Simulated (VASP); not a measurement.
# GeC2N4 (P2_1/m) in VASP: notebook

The runs below take GeC2N4 through single point, with PBE.

All numbers are computed with VASP 6.6.1; they aren't measurements. Logs are shortened: lines on timing, memory, paths and dates and some standing lists are left out, and cuts for length are marked.

### Step 1. The cell of the first run

It takes space group P2_1/m (No. 11, monoclinic). Conventional cell: a = 6.982 Å, b = 2.658 Å, c = 7.086 Å, α = 90.00°, β = 119.24°, γ = 90.00°. Ge (site symmetry m) has 4 N at 1.77 to 1.86 Å within 2.4 Å. C (site symmetry m) has 4 N at 1.43 to 1.56 Å within 1.9 Å. Within 1.9 Å of C (site symmetry m) lie 4 N at 1.42 to 1.57 Å. Within 1.9 Å of N (site symmetry m) lie 2 C at 1.44 to 1.46 Å and 1 Ge at 1.86 Å. N (site symmetry m) has 2 C at 1.57 Å and 1 Ge at 1.84 Å within 2.1 Å. Within 1.9 Å of N (site symmetry m) lie 1 C at 1.43 Å and 2 Ge at 1.77 Å. N (site symmetry m) has 3 C at 1.42 to 1.56 Å within 1.9 Å.

### Step 2. Single point, PBE

Contents of INCAR:

```
SYSTEM = GeC2N4
ALGO = Normal ; EDIFF = 1E-7
ENCUT = 520 ; GGA = PE
ISIF = 2 ; ISMEAR = -1
LASPH = .True. ; LCHARG = .True.
LELF = .True. ; LREAL = .False.
LVHAR = .True. ; LWAVE = .False.
NBANDS = 55 ; NELM = 80
PREC = Accurate ; SIGMA = 0.02
```

Contents of KPOINTS:

```
k-points
0
Gamma
  4 8 4
  0 0 0
```

Contents of POSCAR:

```
GeC2N4
1.0
    6.9824366624      0.0000000000      0.0171804948
    0.0000000000      2.6582774350      0.0000000000
   -3.4763395862      0.0000000000      6.1752155521
Ge C N
2 4 8
Direct
    0.3929718534      0.2500000000      0.1722242924
    0.6070281466      0.7500000000      0.8277757076
    0.1616794124      0.7500000000      0.7523773979
    0.2071657210      0.7500000000      0.4218534634
    0.7928342790      0.2500000000      0.5781465366
    0.8383205876      0.2500000000      0.2476226021
    0.6974598027      0.2500000000      0.3434977064
    0.3025401973      0.7500000000      0.6565022936
    0.2838882477      0.2500000000      0.3624476483
    0.2953433497      0.7500000000     -0.0171232018
    0.9738697087      0.7500000000      0.3102981664
    0.0261302913      0.2500000000      0.6897018336
    0.7161117523      0.7500000000      0.6375523517
    0.7046566503      0.2500000000      1.0171232018
```

Potentials or basis: VASP PAW PBE potentials, release 64 (Ge_d, C, N).

On the command line:

```console
cat potpaw_PBE.64/Ge_d/POTCAR potpaw_PBE.64/C/POTCAR potpaw_PBE.64/N/POTCAR > POTCAR
mpirun -np 1 vasp_std > vasp.out
```

OUTCAR:

```text
SYSTEM = GeC2N4
   EDIFF = 1E-7
   ENCUT = 520
   GGA = PE
   ISIF = 2
   ISMEAR = -1
   LASPH = .True.
   LREAL = .False.
   NELM = 80
   PREC = Accurate

 ion  position               nearest neighbor table
   1  0.393  0.250  0.172-  10 1.77  10 1.77   9 1.84   7 1.86
   2  0.607  0.750  0.828-  14 1.77  14 1.77  13 1.84   8 1.86
   3  0.162  0.750  0.752-  10 1.43   8 1.44  12 1.56  12 1.56
   4  0.207  0.750  0.422-  11 1.42   8 1.46   9 1.57   9 1.57
   5  0.793  0.250  0.578-  12 1.42   7 1.46  13 1.57  13 1.57
   6  0.838  0.250  0.248-  14 1.43   7 1.44  11 1.56  11 1.56
   7  0.697  0.250  0.343-   6 1.44   5 1.46   1 1.86
   8  0.303  0.750  0.657-   3 1.44   4 1.46   2 1.86
   9  0.284  0.250  0.362-   4 1.57   4 1.57   1 1.84
  10  0.295  0.750  0.983-   3 1.43   1 1.77   1 1.77
  11  0.974  0.750  0.310-   4 1.42   6 1.56   6 1.56
  12  0.026  0.250  0.690-   5 1.42   3 1.56   3 1.56
  13  0.716  0.750  0.638-   5 1.57   5 1.57   2 1.84
  14  0.705  0.250  0.017-   6 1.43   2 1.77   2 1.77

  LATTYP: Found a simple monoclinic cell.
 ALAT       =     6.9824577989
 B/A-ratio  =     0.3807079844
 C/A-ratio  =     1.0148979035
 COS(beta)  =    -0.4884137027

  Lattice vectors:

 A1 = (   6.9824366624,   0.0000000000,   0.0171804948)
 A2 = (   0.0000000000,   2.6582774350,   0.0000000000)
 A3 = (  -3.4763395862,   0.0000000000,   6.1752155521)

Analysis of symmetry for initial positions (statically):
=====================================================================
 Subroutine PRICEL returns:
 Original cell was already a primitive cell.

 Routine SETGRP: Setting up the symmetry group for a
 simple monoclinic supercell.

 Subroutine GETGRP returns: Found  4 space group operations
 (whereof  2 operations were pure point group operations)
 out of a pool of  4 trial point group operations.

The static configuration has the point symmetry S_2 .
 The point group associated with its full space group is C_2h.

Analysis of symmetry for dynamics (positions and initial velocities):
=====================================================================
 Subroutine PRICEL returns:
 Original cell was already a primitive cell.

 Routine SETGRP: Setting up the symmetry group for a
 simple monoclinic supercell.

 Subroutine GETGRP returns: Found  4 space group operations
 (whereof  2 operations were pure point group operations)
 out of a pool of  4 trial point group operations.

The dynamic configuration has the point symmetry S_2 .
 The point group associated with its full space group is C_2h.

 Subroutine INISYM returns: Found  4 space group operations
 (whereof  2 operations are pure point group operations),
 and found     1 'primitive' translations

----------------------------------------------------------------------------------------

                                     Primitive cell

  volume of cell :     114.7785

  direct lattice vectors                    reciprocal lattice vectors
     6.982436662  0.000000000  0.017180495     0.143018377  0.000000000  0.080512242
     0.000000000  2.658277435  0.000000000     0.000000000  0.376183459  0.000000000
    -3.476339586  0.000000000  6.175215552    -0.000397901  0.000000000  0.161713668

  length of vectors
     6.982457799  2.658277435  7.086481781     0.164123360  0.376183459  0.161714158

  position of ions in fractional coordinates (direct lattice)
     0.392971853  0.250000000  0.172224292
     0.607028147  0.750000000  0.827775708
     0.161679412  0.750000000  0.752377398
     0.207165721  0.750000000  0.421853463
     0.792834279  0.250000000  0.578146537
     0.838320588  0.250000000  0.247622602
     0.697459803  0.250000000  0.343497706
     0.302540197  0.750000000  0.656502294
     0.283888248  0.250000000  0.362447648
     0.295343350  0.750000000  0.982876798
     0.973869709  0.750000000  0.310298166
     0.026130291  0.250000000  0.689701834
     0.716111752  0.750000000  0.637552352
     0.704656650  0.250000000  0.017123202

  ion indices of the primitive-cell ions
   primitive index   ion index
                 1           1
                 2           2
                 3           3
                 4           4
                 5           5
                 6           6
                 7           7
                 8           8
                 9           9
                10          10
                11          11
                12          12
                13          13
                14          14

----------------------------------------------------------------------------------------

 KPOINTS: k-points

Automatic generation of k-mesh.
 Grid dimensions read from file:
 generate k-points for:    4    8    4

 Generating k-lattice:

  Cartesian coordinates                     Fractional coordinates (reciprocal lattice)
     0.035754594  0.000000000  0.020128060     0.250000000  0.000000000  0.000000000
     0.000000000  0.047022932  0.000000000     0.000000000  0.125000000  0.000000000
    -0.000099475  0.000000000  0.040428417    -0.000000000  0.000000000  0.250000000

  Length of vectors
     0.041030840  0.047022932  0.040428539

  Shift w.r.t. Gamma in fractional coordinates (k-lattice)
     0.000000000  0.000000000  0.000000000

 Subroutine IBZKPT returns following result:
 ===========================================

 Found     50 irreducible k-points:

 Following reciprocal coordinates:
            Coordinates               Weight
  0.000000  0.000000  0.000000      1.000000
  0.250000  0.000000  0.000000      2.000000
  0.500000  0.000000  0.000000      1.000000
  0.000000  0.125000  0.000000      2.000000
  0.250000  0.125000  0.000000      4.000000
  0.500000  0.125000  0.000000      2.000000
[... 16 lines left out ...]
 -0.250000  0.125000  0.250000      4.000000
  0.000000  0.250000  0.250000      4.000000
 [... further k-points ...]
   k-points           NKPTS =     50   k-points in BZ     NKDIM =     50   number of bands    NBANDS=     55
   number of dos      NEDOS =    301   number of ions     NIONS =     14
   total plane-waves  NPLWV =  58320
   dimension x,y,z NGX =    54 NGY =   20 NGZ =   54
   dimension x,y,z NGXF=   108 NGYF=   40 NGZF=  108
   ions per type =               2   4   8
   NGX,Y,Z   is equivalent  to a cutoff of  12.86, 12.51, 12.67 a.u.
   NGXF,Y,Z  is equivalent  to a cutoff of  25.71, 25.02, 25.34 a.u.
 SYSTEM =  GeC2N4
   PREC   = accura    normal or accurate (medium, high low for compatibility)
   ISTART =      0    job   : 0-new  1-cont  2-samecut
   ICHARG =      2    charge: 1-file 2-atom 10-const
   ISPIN  =      1    spin polarized calculation?
   LNONCOLLINEAR =      F non collinear calculations
   LSORBIT =      F    spin-orbit coupling
   LASPH  =      T    aspherical Exc in radial PAW
   ENCUT  =  520.0 eV  38.22 Ry    6.18 a.u.  12.98  4.94 13.18*2*pi/ulx,y,z
   NELM   =     80;   NELMIN=  2; NELMDL= -5     # of ELM steps
   EDIFF  = 0.1E-06   stopping-criterion for ELM
   LREAL  =      F    real-space projection
   EDIFFG = 0.1E-05   stopping-criterion for IOM
   NSW    =      0    number of steps for IOM
   IBRION =     -1    ionic relax: 0-MD 1-quasi-New 2-CG
   NFREE  =      0    steps in history (QN), initial steepest desc. (CG)
   ISIF   =      2    stress and relaxation
   ISYM   =      2    0-nonsym 1-usesym 2-fastsym
   POTIM  = 0.5000    time-step for ionic-motion
   TEBEG  =    0.0;   TEEND  =   0.0 temperature during run
   PSTRESS=    0.0 pullay stress
   NELECT =      84.0000    total number of electrons
   NUPDOWN=      -1.0000    fix difference up-down
   EMIN   =  10.00;   EMAX   =-10.00  energy-range for DOS
   EFERMI =   0.00;   METHOD = LEGACY
   ISMEAR =    -1;   SIGMA  =   0.02  broadening in eV -4-tet -1-fermi 0-gaus
   EFERMI_NEDOS =   21; number of points for ismear=-14 and -15
   IALGO  =     38    algorithm
   IMIX   =      4    mixing-type and parameters
     AMIX     =   0.40;   BMIX     =  1.00
     AMIX_MAG =   1.60;   BMIX_MAG =  1.00
  volume/ion in A,a.u.               =       8.20        55.33
  Fermi-wavevector in a.u.,A,eV,Ry     =   1.475302  2.787917 29.613316  2.176517
  Thomas-Fermi vector in A             =   2.589968
   LORBIT       =      0    0 simple, 1 ext, 2 COOP (PROOUT), +10 PAW based schemes
   GGA     = PE    functional components
   LHFCALC =     F    Hartree Fock is set to
   AEXX    =    0.0000 exact exchange contribution
   IVDW    =     0    specifies the selected vdW correction
   LEPSILON=     F    determine dielectric tensor
   LRPA    =     F    only Hartree local field effects (RPA)
 non-spin polarized calculation
  energy-cutoff  :      520.00
  volume of cell :      114.78
 maximum number of plane-waves:      3134
 NGX is ok and might be reduce to    54
   NGX = 25   NGY =  9   NGZ = 27

 number of electron      83.9999979 magnetization

 Free energy of the ion-electron system (eV)
  ---------------------------------------------------
  ext. energy  EPLUGINS =         0.00000000
  ---------------------------------------------------
  free energy    TOTEN  =      -104.11580460 eV

  energy without entropy =     -104.11580460  energy(sigma->0) =     -104.11580460

 E-fermi :   7.8315     XC(G=0): -11.8743

 val. band max:        7.3640132947   @ k =   0.0000   0.1250   0.0000
 cond. band min:       9.3290850623   @ k =   0.0000   0.0000   0.0000
 fundamental gap:      1.9650717677
 Fermi energy:         7.8315274821

 k-point     1 :       0.0000    0.0000    0.0000
  band No.  band energies     occupation
      1     -18.4022      2.00000
      2     -18.3961      2.00000
      3     -18.1028      2.00000
      4     -18.1007      2.00000
      5     -18.0524      2.00000
      6     -18.0465      2.00000
[... 46 lines left out ...]
     53      14.2656      0.00000
     54      14.6464      0.00000
[... 1309 lines left out ...]
     53      14.7452      0.00000
     54      15.0833      0.00000

 [... further k-points ...]

 [bands above 54 left out]

------------------------ aborting loop because EDIFF is reached ----------------------------------------

  FORCE on cell =-STRESS in cart. coord.  units (eV):
  Direction    XX          YY          ZZ          XY          YZ          ZX
  --------------------------------------------------------------------------------------
  -------------------------------------------------------------------------------------
  Total       -0.0312590     -0.2530430     -0.1187334      0.0000000      0.0000000     -0.0080451
  in kB       -0.4363404     -3.5321928     -1.6573826      0.0000000      0.0000000     -0.1123010
  external PRESSURE =      -1.8753053 kB  Pullay stress =       0.0000000 kB

 VOLUME and BASIS-vectors are now :
 -----------------------------------------------------------------------------
  energy-cutoff  :      520.00
  volume of cell :      114.78
      direct lattice vectors                 reciprocal lattice vectors
     6.982436662  0.000000000  0.017180495     0.143018377  0.000000000  0.080512242
     0.000000000  2.658277435  0.000000000     0.000000000  0.376183459  0.000000000
    -3.476339586  0.000000000  6.175215552    -0.000397901  0.000000000  0.161713668

 POSITION                                       TOTAL-FORCE (eV/Angst)
 -----------------------------------------------------------------------------------
      2.14519      0.66457      1.07027        -0.002994      0.000000     -0.064203
      1.36091      1.99371      5.12212         0.002994      0.000000      0.064203
     -1.48660      1.99371      4.64887        -0.030779     -0.000000      0.000980
     -0.01998      1.99371      2.60860         0.042883      0.000000     -0.009806
      3.52608      0.66457      3.58380        -0.042883     -0.000000      0.009806
      4.99270      0.66457      1.54353         0.030779      0.000000     -0.000980
      3.67585      0.66457      2.13316        -0.057640      0.000000     -0.030670
     -0.16976      1.99371      4.05924         0.057640      0.000000      0.030670
      0.72224      0.66457      2.24307         0.038359      0.000000     -0.035472
     -1.35460      1.99371      6.07455        -0.000067      0.000000      0.140326
      5.72128      1.99371      1.93289        -0.029229      0.000000     -0.012374
     -2.21518      0.66457      4.25951         0.029229     -0.000000      0.012374
      2.78386      1.99371      3.94933        -0.038359      0.000000      0.035472
      4.86069      0.66457      0.11785         0.000067      0.000000     -0.140326
 -----------------------------------------------------------------------------------
    total drift:                               -0.000000     -0.000000      0.000000

  FREE ENERGIE OF THE ION-ELECTRON SYSTEM (eV)
  ---------------------------------------------------
  free  energy   TOTEN  =      -104.1158045985 eV

  energy  without entropy=     -104.1158045985  energy(sigma->0) =     -104.11580460
```

Run time: 5 min. Hardware: 1 thread of Intel Xeon Platinum 8488C (Sapphire Rapids), shared host; peak memory 0.38 GiB.

What came out:

- Free energy: -104.1158 eV
- Pressure: -0.2 GPa
- Largest force: 0.140 eV/Å
- Band gap on the k mesh: 1.97 eV (least direct gap 2.22 eV)

Forces in eV/Å, atoms in the order of the input:
```
Ge  -0.003  0.000 -0.064
Ge   0.003  0.000  0.064
C   -0.031  0.000  0.001
C    0.043  0.000 -0.010
C   -0.043  0.000  0.010
C    0.031  0.000 -0.001
N   -0.058  0.000 -0.031
N    0.058  0.000  0.031
N    0.038  0.000 -0.035
N    0.000  0.000  0.140
N   -0.029  0.000 -0.012
N    0.029  0.000  0.012
N   -0.038  0.000  0.035
N    0.000  0.000 -0.140
```

A k mesh can miss the band edges.

### Step 3. Single point, PBE

This run uses another cell than the first one, of 8.03 Å³/atom.

Contents of INCAR:

```
PREC     = Accurate       # precision mode
ENCUT    = 520            # plane-wave cutoff, eV
EDIFF    = 1E-7           # SCF threshold, eV
ISMEAR   = -1             # smearing method
SIGMA    = 0.02           # smearing width, eV
LREAL    = False          # projectors in reciprocal space
LASPH    = True           # aspherical terms in the spheres
NELM     = 80             # most SCF steps
ALGO     = Normal         # electronic algorithm
ISIF     = 2              # what is computed and relaxed
LWAVE    = False          # write WAVECAR
LCHARG   = False          # write CHGCAR
GGA      = PE             # functional
NBANDS   = 55             # bands
```

Contents of KPOINTS:

```
regular mesh
0
Gamma
  4 10 4
```

Contents of POSCAR:

```
GeC2N4
1.0
    6.9304172028      0.0000000000      0.0141844046
    0.0000000000      2.6412320661      0.0000000000
   -3.4529912574      0.0000000000      6.1349127157
Ge C N
2 4 8
Direct
    0.3922334427      0.2500000000      0.1715070738
    0.6077665573      0.7500000000      0.8284929262
    0.1622321865      0.7500000000      0.7522263405
    0.2077115587      0.7500000000      0.4218875818
    0.7922884413      0.2500000000      0.5781124182
    0.8377678135      0.2500000000      0.2477736595
    0.6953221178      0.2500000000      0.3427303037
    0.3046778822      0.7500000000      0.6572696963
    0.2831196248      0.2500000000      0.3604300740
    0.2956423825      0.7500000000     -0.0163158724
    0.9734601688      0.7500000000      0.3116467642
    0.0265398312      0.2500000000      0.6883532358
    0.7168803752      0.7500000000      0.6395699260
    0.7043576175      0.2500000000      1.0163158724
```

Potentials or basis: VASP PAW PBE potentials, release 64 (Ge_d, C, N).

On the command line:

```console
cat potpaw_PBE.64/Ge_d/POTCAR potpaw_PBE.64/C/POTCAR potpaw_PBE.64/N/POTCAR > POTCAR
mpirun -np 1 vasp_std > vasp.out
```

It took 5.6 min on 1 thread of Intel Xeon Platinum 8488C (Sapphire Rapids), shared host; peak memory 0.41 GiB.

The run converged. Its results:

```yaml
Free_energy: -104.0673 eV
Pressure: 6.1 GPa
Largest_force: 0.314 eV/Å
Band_gap_on_the_k_mesh: 2.18 eV (least direct gap 2.41 eV)
```

Forces on the atoms (eV/Å):
```
Ge  -0.004  0.000  0.140
Ge   0.004  0.000 -0.140
C   -0.095  0.000 -0.026
C    0.178  0.000 -0.080
C   -0.178  0.000  0.080
C    0.095  0.000  0.026
N    0.120  0.000  0.111
N   -0.120  0.000 -0.111
N   -0.178  0.000  0.162
N   -0.026  0.000 -0.313
N   -0.071  0.000 -0.065
N    0.071  0.000  0.065
N    0.178  0.000 -0.162
N    0.026  0.000  0.313
```

Stress tensor (GPa, compression positive):
```
 5.85  0.00 -0.03
 0.00  5.45  0.00
-0.03  0.00  6.84
```

Levels at points of the mesh, in eV from the valence-band top:
```
           k point  band 39  band 40  band 41  band 42  band 43  band 44  band 45  band 46
(0.00, 0.00, 0.00)    -1.26    -0.50    -0.40    -0.24     2.18     2.44     2.70     3.27
(0.50, 0.00, 0.00)    -1.43    -0.61    -0.37    -0.24     2.51     2.54     3.48     3.60
(0.00, 0.50, 0.00)    -1.86    -1.86    -1.49    -1.49     2.74     2.74     3.98     3.98
(0.50, 0.50, 0.00)    -2.01    -2.01    -1.12    -1.12     3.21     3.21     3.74     3.74
(0.00, 0.00, 0.50)    -1.74    -0.57    -0.31    -0.28     2.36     2.76     3.11     3.22
(0.50, 0.00, 0.50)    -1.11    -1.00    -0.28    -0.27     2.43     2.54     3.26     3.58
(0.00, 0.50, 0.50)    -1.87    -1.87    -1.35    -1.35     2.57     2.57     4.72     4.72
(0.50, 0.50, 0.50)    -1.78    -1.78    -1.46    -1.46     2.73     2.73     4.69     4.69
```

Caveat: the cell stands under pressure.
